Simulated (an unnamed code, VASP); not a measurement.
**ZrTi3C4: VASP beside the unnamed code**

```
CELL_PARAMETERS angstrom
3.13662 -4.43373 0.00000
3.13662 4.43373 0.00000
0.00000 0.00000 3.14314
ATOMIC_POSITIONS crystal
Zr 0.50000 0.50000 0.00000
Ti 0.00000 0.00000 0.00000
Ti 0.00000 0.50000 0.50000
Ti 0.50000 0.00000 0.50000
C 0.75558 0.24442 0.00000
C 0.24442 0.75558 0.00000
C 0.76136 0.76136 0.50000
C 0.23864 0.23864 0.50000
```

Alike in both runs: task single point; functional PBE; k mesh 4 × 4 × 6; occupations gaussian, width 0.1 eV; no spin polarisation.

```csv
,VASP,unnamed code
version,VASP 6.6.1,unnamed code
potentials or method,"VASP PAW PBE potentials, release 64 (Zr_sv, Ti_sv, C)","scalar-relativistic, plane waves, PAW"
plane-wave cutoff (eV),520,420
valence electrons in the cell,64,64
```

```tsv
	VASP	unnamed code	unnamed code less VASP
gap on the k mesh at the Fermi level (eV)	none	none	-
pressure (GPa)	0.1	-0.1	-0.18
traceless stress, the component that is largest in VASP (GPa)	-0.40	-0.40	+0.001
rms of the force components (eV/Å)	0.003	0.003	0.0000
```

Atom by atom the forces differ by 0.002 eV/Å (rms over components). A gap of «none» marks a metal or a gap that the smearing closes.

How long it took:

|  | VASP | unnamed code |
| --- | --- | --- |
| wall time | not given | 1.9 s |
| run on | 1 core | 4 threads |
| processor | Intel Xeon 8259CL | Intel Xeon Platinum 8259CL (Skylake/Cascade Lake) |
| launch command | `mpirun -np 1 vasp_std > vasp.out` | `dft run input.yaml --threads 4 --pin off --max-ram 8192MiB --backend cpu --events-out ev --progress --plain --runs-dir out` |

Each run was timed once on a host shared with other jobs, which can slow it. A time includes anything else that the run computed. The unnamed code was a development build.
